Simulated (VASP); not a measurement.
Input of a VASP 6.6.1 run:

Contents of POSCAR:

```
W12S23F
1.0
    6.3600000000      0.0000000000      0.0000000000
   -4.7700000000      8.2618823520      0.0000000000
    0.0000000000      0.0000000000     12.5000000000
W F S
12 1 23
Direct
    0.1667973185      0.2223826587      0.2496574932
    0.1667914646      0.5556023408      0.2498723528
    0.1667880698      0.8890781101      0.2499574014
    0.6667079209      0.2222806746      0.2498510359
    0.6666384461      0.5556177753      0.2498232912
    0.6668724698      0.8891150446      0.2499570056
    0.3335712216      0.1105357319      0.7496085624
    0.3334264892      0.4446645147      0.7507339504
    0.3334191099      0.7779653251      0.7463338480
    0.8323034426      0.1107800259      0.7495609070
    0.8315774091      0.4420136709      0.7497809099
    0.8350625462      0.7799657218      0.7478395234
    0.1669860554      0.2225322835      0.6483629168
    0.1649226973      0.5513258612      0.6233483610
    0.1670920199      0.8917780900      0.6218835846
    0.6657593638      0.2213819419      0.6233156158
    0.6634709116      0.5530404908      0.6240513883
    0.6708393532      0.8920905167      0.6218599000
    0.3334189501      0.1111082293      0.1243638620
    0.3334714896      0.4446550929      0.1242851608
    0.3334934787      0.7779558031      0.1245596513
    0.8332656788      0.1111316982      0.1243627626
    0.8334291613      0.4445311346      0.1243688211
    0.8334880981      0.7779964784      0.1244659160
    0.1660005647      0.2213298847      0.8739200645
    0.1702880411      0.5572940916      0.8744842746
    0.1701680070      0.8899261709      0.8737743555
    0.6626336150      0.2169685084      0.8753665479
    0.6657124477      0.5573672840      0.8746893866
    0.6650212287      0.8901922025      0.8736969194
    0.3332555856      0.1114918628      0.3753037313
    0.3331805945      0.4441952721      0.3752652610
    0.3334370907      0.7778712057      0.3753790025
    0.8340147629      0.1115250982      0.3753032858
    0.8333554116      0.4444975493      0.3752760236
    0.8333394844      0.7778116547      0.3753369257
```

The input INCAR.step1:

```
PREC     = Accurate       # precision mode
ENCUT    = 520            # plane-wave cutoff, eV
ISMEAR   = -1             # smearing method
SIGMA    = 0.01           # smearing width, eV
LREAL    = Auto         
LASPH    = True           # aspherical terms in the spheres
NELM     = 100            # most SCF steps
NELECT   = 312.0        
NBANDS   = 180            # bands
GGA      = PE             # functional
ALGO     = Normal         # electronic algorithm
EDIFF    = 1E-4           # SCF threshold, eV
LWAVE    = True           # write WAVECAR
LCHARG   = False          # write CHGCAR
LUSENCCL = False
```

File INCAR.step2:

```
PREC     = Accurate       # precision mode
ENCUT    = 520            # plane-wave cutoff, eV
EDIFF    = 1E-8           # SCF threshold, eV
ISMEAR   = -1             # smearing method
SIGMA    = 0.01           # smearing width, eV
LREAL    = Auto         
LASPH    = True           # aspherical terms in the spheres
NELM     = 100            # most SCF steps
ALGO     = Normal         # electronic algorithm
ISIF     = 2              # what is computed and relaxed
LWAVE    = False          # write WAVECAR
LCHARG   = False          # write CHGCAR
METAGGA  = R2SCAN         # meta-GGA
LMIXTAU  = True         
LEFG     = True         
NELECT   = 312.0        
NBANDS   = 180            # bands
ISTART   = 1            
LUSENCCL = False
```

Contents of KPOINTS:

```
Automatic mesh
0
Gamma
  4 3 2
```

Potentials or basis: VASP PAW PBE potentials, release 64 (W_sv, F, S).

Launch:

```console
$ cat potpaw_PBE.64/W_sv/POTCAR potpaw_PBE.64/F/POTCAR potpaw_PBE.64/S/POTCAR > POTCAR
$ cp INCAR.step1 INCAR
$ mpirun -np 1 vasp_std > vasp.out
$ cp INCAR.step2 INCAR
$ mpirun -np 1 vasp_std > vasp.out
```

Estimate the largest force.

0.272 eV/Å.

Electric field gradients, principal values (V/Å²):
| atom | least | middle | greatest (by size) |
| --- | --- | --- | --- |
| 1 W | 74.330 | 75.274 | -149.604 |
| 2 W | 73.872 | 74.448 | -148.320 |
| 3 W | 74.159 | 74.298 | -148.457 |
| 4 W | 73.964 | 74.262 | -148.226 |
| 5 W | 73.771 | 74.250 | -148.020 |
| 6 W | 74.125 | 74.217 | -148.343 |
| 7 W | -19.809 | -208.410 | 228.219 |
| 8 W | -8.451 | -215.271 | 223.722 |
| 9 W | 64.459 | 78.519 | -142.977 |
| 10 W | -20.271 | -208.619 | 228.890 |
| 11 W | 76.449 | 77.662 | -154.111 |
| 12 W | 68.705 | 82.333 | -151.037 |
| 13 F | 19.146 | 20.504 | -39.650 |
| 14 S | 15.266 | 29.194 | -44.460 |
| 15 S | 16.094 | 26.820 | -42.914 |
| 16 S | 12.019 | 28.417 | -40.436 |
| 17 S | 17.332 | 29.221 | -46.553 |
| 18 S | 16.337 | 26.437 | -42.774 |
| 19 S | 21.730 | 21.869 | -43.599 |
| 20 S | 21.660 | 22.040 | -43.700 |
| 21 S | 21.954 | 22.208 | -44.162 |
| 22 S | 21.715 | 21.851 | -43.565 |
| 23 S | 21.559 | 21.689 | -43.248 |
| 24 S | 21.792 | 21.919 | -43.710 |
| 25 S | 23.487 | 25.019 | -48.506 |
| 26 S | 16.903 | 36.920 | -53.823 |
| 27 S | 16.260 | 36.809 | -53.068 |
| 28 S | 19.257 | 38.802 | -58.060 |
| 29 S | 16.104 | 37.789 | -53.893 |
| 30 S | 15.629 | 36.701 | -52.330 |
| 31 S | 21.979 | 22.405 | -44.384 |
| 32 S | 22.009 | 22.555 | -44.564 |
| 33 S | 21.724 | 21.795 | -43.519 |
| 34 S | 21.979 | 22.398 | -44.376 |
| 35 S | 21.254 | 21.642 | -42.896 |
| 36 S | 21.344 | 21.873 | -43.217 |

Caveat: the cell carries a net charge on a neutralising background, which shifts energy and pressure; without QUAD_EFG the Cq values of the log hold for a quadrupole moment of 1 mb, not for the nuclei; the PAW data sets were made with another functional, which shifts forces and pressure a little.

Time and hardware: the VASP run behind this (36 atoms in its input) took 20 min (wall time) on one NVIDIA H100 GPU, with one MPI rank of AMD EPYC 7R13 (Zen 3). The host and GPU were shared, so the time is rough.
